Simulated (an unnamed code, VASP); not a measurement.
# Two plane-wave programs on ZnO2

```
Zn O
1.0
     4.89649    0.00000    0.00000
     0.00000    4.89649    0.00000
     0.00000    0.00000    4.89649
Zn O
4 8
Direct
  0.00000 0.50000 0.50000
  0.50000 0.50000 0.00000
  0.50000 0.00000 0.50000
  0.00000 0.00000 0.00000
  0.41241 0.08759 0.91241
  0.08759 0.91241 0.41241
  0.91241 0.41241 0.08759
  0.58759 0.58759 0.58759
  0.41241 0.41241 0.41241
  0.08759 0.58759 0.91241
  0.91241 0.08759 0.58759
  0.58759 0.91241 0.08759
```

Alike in both runs: task single point; functional LDA; k mesh 6 × 6 × 6; occupations gaussian, width 0.05 eV; no spin polarisation.

```csv
,VASP,unnamed code
version,VASP 6.6.1,unnamed code
potentials or method,"VASP PAW LDA potentials, release 64 (Zn, O)","scalar-relativistic, plane waves, PAW"
plane-wave cutoff (eV),600,520
valence electrons in the cell,96,96
```

The unnamed code gave:

| Quantity | Value |
| --- | --- |
| gap on the k mesh at the Fermi level (eV) | 2.13 |
| least direct gap on the mesh (eV) | 2.28 |
| pressure (GPa) | -9.7 |
| rms of the force components (eV/Å) | 0.175 |

Problem. What did VASP give for the same quantities?

Solution. gap on the k mesh at the Fermi level (eV): 2.12; least direct gap on the mesh (eV): 2.26; pressure (GPa): -8.6; rms of the force components (eV/Å): 0.059.

The unnamed code warns that its potentials were made for another functional, while VASP's fit it. LDA's correlation is that of Perdew and Zunger in VASP and of Perdew and Wang (1992) in the unnamed code. Atom by atom the forces differ by 0.116 eV/Å (rms over components).

How long it took:

- unnamed code: 4.7 s of wall time on 4 threads of an Arm Neoverse V1, started by `dft run input.yaml --threads 4 --pin off --max-ram 8192MiB --backend cpu --events-out ev --progress --plain --runs-dir out`.

Each time is that of a single run on a shared host, so it is rough. A time includes anything else that the run computed. The unnamed code was a development build.
